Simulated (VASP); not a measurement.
# LiAuO4 (P4/mmm) in VASP: a series of runs, part 2 of 2

VASP 6.6.1.

### 4 Relaxation of cell and atoms, PBEsol

The input, INCAR:

```
ALGO = Normal
EDIFF = 1E-6
EDIFFG = -0.005
ENCUT = 600
GGA = PS
IBRION = 2
ISIF = 3
ISMEAR = 0
LASPH = T
LCHARG = F
LREAL = F
LWAVE = F
NELM = 80
NSW = 100
PREC = Accurate
SIGMA = 0.1
```

The input, KPOINTS:

```
k-points
0
Gamma
  10 10 8
```

The input, POSCAR:

```
LiAuO4
1.0
    3.4273675464      0.0000000000      0.0000000000
    0.0000000000      3.4273675464      0.0000000000
    0.0000000000      0.0000000000      4.9598320295
Li Au O
1 1 4
Direct
    0.5000000000      0.5000000000      0.5000000000
    0.0000000000      0.0000000000      0.0000000000
    0.0000000000      0.5000000000      0.2412455156
    0.5000000000      0.0000000000      0.7587544844
    0.0000000000      0.5000000000      0.7587544844
    0.5000000000      0.0000000000      0.2412455156
```

Potentials or basis: VASP PAW PBE potentials, release 64 (Li_sv, Au, O).

On the command line:

```console
> cat potpaw_PBE.64/Li_sv/POTCAR potpaw_PBE.64/Au/POTCAR potpaw_PBE.64/O/POTCAR > POTCAR
> mpirun -np 1 vasp_std > vasp.out
```

OUTCAR:

```text
EDIFF = 1E-6
   EDIFFG = -0.005
   ENCUT = 600
   GGA = PS
   IBRION = 2
   ISIF = 3
   ISMEAR = 0
   LASPH = T
   LREAL = F
   NELM = 80
   NSW = 100
   PREC = Accurate

 ion  position               nearest neighbor table
   1  0.500  0.500  0.500-   3 2.14   4 2.14   5 2.14   6 2.14   4 2.14   6 2.14   3 2.14   5 2.14

   2  0.000  0.000  0.000-   3 2.09   4 2.09   5 2.09   6 2.09   3 2.09   5 2.09   4 2.09   6 2.09

   3  0.000  0.500  0.241-   2 2.09   2 2.09   1 2.14   1 2.14
   4  0.500  0.000  0.759-   2 2.09   2 2.09   1 2.14   1 2.14
   5  0.000  0.500  0.759-   2 2.09   2 2.09   1 2.14   1 2.14
   6  0.500  0.000  0.241-   2 2.09   2 2.09   1 2.14   1 2.14

  LATTYP: Found a simple tetragonal cell.
 ALAT       =     3.4273675464
 C/A-ratio  =     1.4471258079

  Lattice vectors:

 A1 = (   3.4273675464,   0.0000000000,   0.0000000000)
 A2 = (   0.0000000000,   3.4273675464,   0.0000000000)
 A3 = (   0.0000000000,   0.0000000000,   4.9598320295)

Analysis of symmetry for initial positions (statically):
=====================================================================
 Subroutine PRICEL returns:
 Original cell was already a primitive cell.

 Routine SETGRP: Setting up the symmetry group for a
[... 181 lines left out ...]

  FORCE on cell =-STRESS in cart. coord.  units (eV):
  Direction    XX          YY          ZZ          XY          YZ          ZX
  --------------------------------------------------------------------------------------
  -------------------------------------------------------------------------------------
  Total        0.1953627      0.1953627      0.1270241      0.0000000      0.0000000      0.0000000
  in kB        5.3723461      5.3723461      3.4930786      0.0000000      0.0000000      0.0000000
  external PRESSURE =       4.7459236 kB  Pullay stress =       0.0000000 kB
[... 187 lines left out ...]
--------------------------------------- Ionic step        6  -------------------------------------------

 number of electron      37.9999990 magnetization

 Free energy of the ion-electron system (eV)
  ---------------------------------------------------
  ext. energy  EPLUGINS =         0.00000000
  ---------------------------------------------------
  free energy    TOTEN  =       -26.65892764 eV

  energy without entropy =      -26.64404103  energy(sigma->0) =      -26.65148433

 E-fermi :   3.9751     XC(G=0): -11.5266

 val. band max:        3.9694392964   @ k =   0.4000   0.4000   0.2500
 cond. band min:       3.9757275614   @ k =   0.5000   0.2000   0.5000
 fundamental gap:      0.0062882650
 Fermi energy:         3.9751475301

 k-point     1 :       0.0000    0.0000    0.0000
  band No.  band energies     occupation
      1     -37.9740      2.00000
      2     -15.6648      2.00000
      3     -13.9571      2.00000
      4     -13.3871      2.00000
      5     -11.7953      2.00000
      6      -4.1424      2.00000
[... 613 lines left out ...]
     22       5.5289      0.00000
     23      10.7357      0.00000

 [... further k-points ...]
[... 5 lines left out ...]
  --------------------------------------------------------------------------------------
  -------------------------------------------------------------------------------------
  Total        0.0019547      0.0019547     -0.0267650      0.0000000      0.0000000      0.0000000
  in kB        0.0537870      0.0537870     -0.7364875      0.0000000      0.0000000      0.0000000
  external PRESSURE =      -0.2096378 kB  Pullay stress =       0.0000000 kB
[... 21 lines left out ...]
  FREE ENERGIE OF THE ION-ELECTRON SYSTEM (eV)
  ---------------------------------------------------
  free  energy   TOTEN  =       -26.6589276359 eV

  energy  without entropy=      -26.6440410302  energy(sigma->0) =      -26.65148433

 reached required accuracy - stopping structural energy minimisation
```

OSZICAR:

```text
N       E                     dE             d eps       ncg     rms          rms(c)
DAV:   1     0.294195015416E+03    0.29420E+03   -0.23042E+04  4902   0.188E+03
DAV:   2    -0.225995754988E+02   -0.31679E+03   -0.30647E+03  6004   0.405E+02
[... 47 lines left out ...]
   5 F= -.26658834E+02 E0= -.26651388E+02  d E =-.481059E-03
       N       E                     dE             d eps       ncg     rms          rms(c)
DAV:   1    -0.266591780618E+02   -0.34453E-03   -0.25001E-02  4830   0.129E+00    0.115E-01
DAV:   2    -0.266589906950E+02    0.18737E-03   -0.31565E-04  5537   0.151E-01    0.594E-02
DAV:   3    -0.266589407308E+02    0.49964E-04   -0.15819E-04  5628   0.104E-01    0.667E-02
DAV:   4    -0.266589273856E+02    0.13345E-04   -0.32003E-05  5516   0.583E-02    0.200E-02
DAV:   5    -0.266589276359E+02   -0.25024E-06   -0.26839E-06  4624   0.123E-02
   6 F= -.26658928E+02 E0= -.26651484E+02  d E =-.935108E-04
```

Run time: 12 min. Hardware: 1 thread of Oxide Virtual Turin-like, shared host; peak memory 0.27 GiB.

What came out:

* Free energy: -26.6589 eV
* Relaxed volume: 9.70 Å³/atom
* Relaxed cell: a = 3.433 Å, b = 3.433 Å, c = 4.941 Å, α = 90.00°, β = 90.00°, γ = 90.00°
* Space group after relaxing (to 0.05 Å): P4/mmm (No. 123)
* Energy gained by relaxing: 0.2 meV/atom
* Ionic steps: 6
* Pressure after relaxing: 0.0 GPa
* Band gap on the k mesh: zero (band 19 reaches 4.66 eV, above the bottom of band 20 at 3.69 eV)

Step by step:
```csv
step,energy change (eV),largest force (eV/Å),pressure (GPa),volume (Å³)
1,0.0000,0.0718,0.47,58.26
2,-0.0005,0.0011,-0.49,58.51
3,-0.0006,0.0205,-0.21,58.44
4,-0.0009,0.0120,-0.14,58.37
5,-0.0011,0.0078,0.05,58.22
6,-0.0012,0.0002,-0.02,58.23
```

Final structure:
```cif
data_structure
_symmetry_space_group_name_H-M 'P 1'
_symmetry_Int_Tables_number 1
_cell_length_a 3.4327
_cell_length_b 3.4327
_cell_length_c 4.9413
_cell_angle_alpha 90.000
_cell_angle_beta 90.000
_cell_angle_gamma 90.000
_cell_volume 58.23
loop_
_atom_site_label
_atom_site_type_symbol
_atom_site_fract_x
_atom_site_fract_y
_atom_site_fract_z
_atom_site_occupancy
Li1 Li 0.50000 0.50000 0.50000 1
Au1 Au 0.00000 0.00000 0.00000 1
O1 O 0.00000 0.50000 0.24279 1
O2 O 0.50000 0.00000 0.75721 1
O3 O 0.00000 0.50000 0.75721 1
O4 O 0.50000 0.00000 0.24279 1
```

Caveat: the cutoff is under 1.25 times the usual one of these potentials, so pressure, stress and relaxed cells hold a basis-set (Pulay) error; the PAW data sets were made with another functional, which shifts forces and pressure a little; spin-orbit coupling is left out, which moves the levels of the heavy elements.

### 5 Relaxation of cell and atoms, PBEsol

The input, INCAR:

```
SYSTEM = LiAuO4
ALGO = Normal ; EDIFF = 1E-6
EDIFFG = -0.001 ; ENCUT = 600
GGA = PS ; IBRION = 2
ISIF = 3 ; ISMEAR = -1
LASPH = .True. ; LCHARG = .False.
LREAL = .False. ; LWAVE = .False.
NELM = 100 ; NSW = 80
PREC = Accurate ; SIGMA = 0.15
```

The input, KPOINTS:

```
k-points
0
Gamma
  10 10 8
  0 0 0
```

The input, POSCAR:

```
LiAuO4
1.0
    3.4310412232      0.0000000000      0.0000000000
    0.0000000000      3.4310412232      0.0000000000
    0.0000000000      0.0000000000      4.9534351262
Li Au O
1 1 4
Direct
    0.5000000000      0.5000000000      0.5000000000
    0.0000000000      0.0000000000      0.0000000000
    0.0000000000      0.5000000000      0.2415626888
    0.5000000000      0.0000000000      0.7584373112
    0.0000000000      0.5000000000      0.7584373112
    0.5000000000      0.0000000000      0.2415626888
```

On the command line:

```console
> cat potpaw_PBE.64/Li_sv/POTCAR potpaw_PBE.64/Au/POTCAR potpaw_PBE.64/O/POTCAR > POTCAR
> mpirun -np 1 vasp_std > vasp.out
```

Run time: 27 min. Hardware: 1 thread of Oxide Virtual Turin-like, shared host; peak memory 0.27 GiB.

It converged, with:

```yaml
Free_energy: -26.7567 eV
Relaxed_volume: 9.73 Å³/atom
Relaxed_cell: a = 3.437 Å, b = 3.437 Å, c = 4.944 Å, α = 90.00°, β = 90.00°, γ = 90.00°
Space_group_after_relaxing_to_0.05_Å: P4/mmm (No. 123)
Energy_gained_by_relaxing: 0.2 meV/atom
Ionic_steps: 18
Pressure_after_relaxing: 0.0 GPa
Band_gap_on_the_k_mesh: zero (band 19 reaches 4.62 eV, above the bottom of band 20 at 3.66 eV)
```

The path:
| step | energy change (eV) | largest force (eV/Å) | pressure (GPa) | volume (Å³) |
| --- | --- | --- | --- | --- |
| 1 | 0.0000 | 0.0791 | 0.72 | 58.31 |
| 2 | -0.0007 | 0.0126 | -0.60 | 58.68 |
| 3 | -0.0009 | 0.0188 | -0.11 | 58.55 |
| 4 | -0.0009 | 0.0173 | -0.11 | 58.56 |
| 5 | -0.0010 | 0.0120 | -0.10 | 58.52 |
| 6 | -0.0011 | 0.0073 | 0.06 | 58.40 |
| 7 | -0.0011 | 0.0038 | 0.04 | 58.42 |
| 8 | -0.0012 | 0.0017 | 0.00 | 58.41 |
| 9 | -0.0012 | 0.0014 | 0.00 | 58.40 |
| 10 | -0.0012 | 0.0002 | -0.02 | 58.39 |
| 11 | -0.0012 | 0.0009 | -0.02 | 58.40 |
| 12 | -0.0012 | 0.0013 | -0.02 | 58.40 |
| 13 | -0.0012 | 0.0008 | -0.03 | 58.40 |
| 14 | -0.0012 | 0.0001 | -0.01 | 58.40 |
| 15 | -0.0012 | 0.0018 | 0.04 | 58.39 |
| 16 | -0.0012 | 0.0001 | -0.01 | 58.39 |
| 17 | -0.0012 | 0.0010 | 0.00 | 58.39 |
| 18 | -0.0012 | 0.0001 | 0.00 | 58.39 |

Final structure:
```
Li Au O
1.0
     3.43681    0.00000    0.00000
     0.00000    3.43681    0.00000
     0.00000    0.00000    4.94373
Li Au O
1 1 4
Cartesian
  1.7184 1.7184 2.4719
  0.0000 0.0000 0.0000
  0.0000 1.7184 1.2008
  1.7184 0.0000 3.7429
  0.0000 1.7184 3.7429
  1.7184 0.0000 1.2008
```

Levels at points of the mesh, in eV from the Fermi level:
| k point | band 16 | band 17 | band 18 | band 19 | band 20 | band 21 | band 22 | band 23 |
| --- | --- | --- | --- | --- | --- | --- | --- | --- |
| (0.00, 0.00, 0.00) | -0.94 | -0.83 | -0.83 | -0.06 | 0.48 | 1.64 | 1.64 | 5.69 |
| (0.50, 0.00, 0.00) | -1.82 | -1.53 | -1.16 | -0.53 | -0.10 | 0.84 | 1.56 | 8.54 |
| (0.50, 0.50, 0.00) | -2.24 | -0.65 | 0.27 | 0.69 | 0.71 | 0.71 | 1.49 | 8.11 |
| (0.00, 0.00, 0.50) | -1.39 | -1.39 | -0.62 | -0.62 | 1.31 | 1.40 | 1.40 | 7.04 |
| (0.50, 0.00, 0.50) | -2.42 | -2.20 | -1.99 | -0.76 | -0.20 | 0.95 | 1.27 | 8.84 |
| (0.50, 0.50, 0.50) | -2.11 | -0.77 | -0.66 | -0.66 | 0.42 | 0.53 | 1.61 | 9.24 |

Caveat: the cutoff is under 1.25 times the usual one of these potentials, so pressure, stress and relaxed cells hold a basis-set (Pulay) error; the PAW data sets were made with another functional, which shifts forces and pressure a little; spin-orbit coupling is left out, which moves the levels of the heavy elements.

### 6 Overview

```csv
task,cell,cutoff (eV),smearing,gap on the mesh (eV),pressure (GPa),relaxed volume (Å³/atom),largest force (eV/Å)
single point,"a = 3.431, b = 3.431, c = 4.953 Å, 6 atoms",520,gaussian 0.1 eV,none,-,-,0.06
single point,"a = 3.434, b = 3.434, c = 4.959 Å, 6 atoms",520,fermi-dirac 0.15 eV,none,-,-,0.06
relaxation of cell and atoms,"relaxed from a = 3.427, b = 3.427, c = 4.960 Å, 6 atoms",600,gaussian 0.1 eV,none,0.0,9.70,-
relaxation of cell and atoms,"relaxed from a = 3.431, b = 3.431, c = 4.953 Å, 6 atoms",600,fermi-dirac 0.15 eV,none,0.0,9.73,-
```

Alike in all rows: level PBEsol; potentials or basis VASP PAW PBE potentials, release 64 (Li_sv, Au, O); no spin polarisation; k mesh 10 × 10 × 8.

Caveats: the cutoff is under 1.25 times the usual one of these potentials, so pressure, stress and relaxed cells hold a basis-set (Pulay) error; the PAW data sets were made with another functional, which shifts forces and pressure a little; spin-orbit coupling is left out, which moves the levels of the heavy elements.

Absolute energies hang on the potentials; compare differences alone.
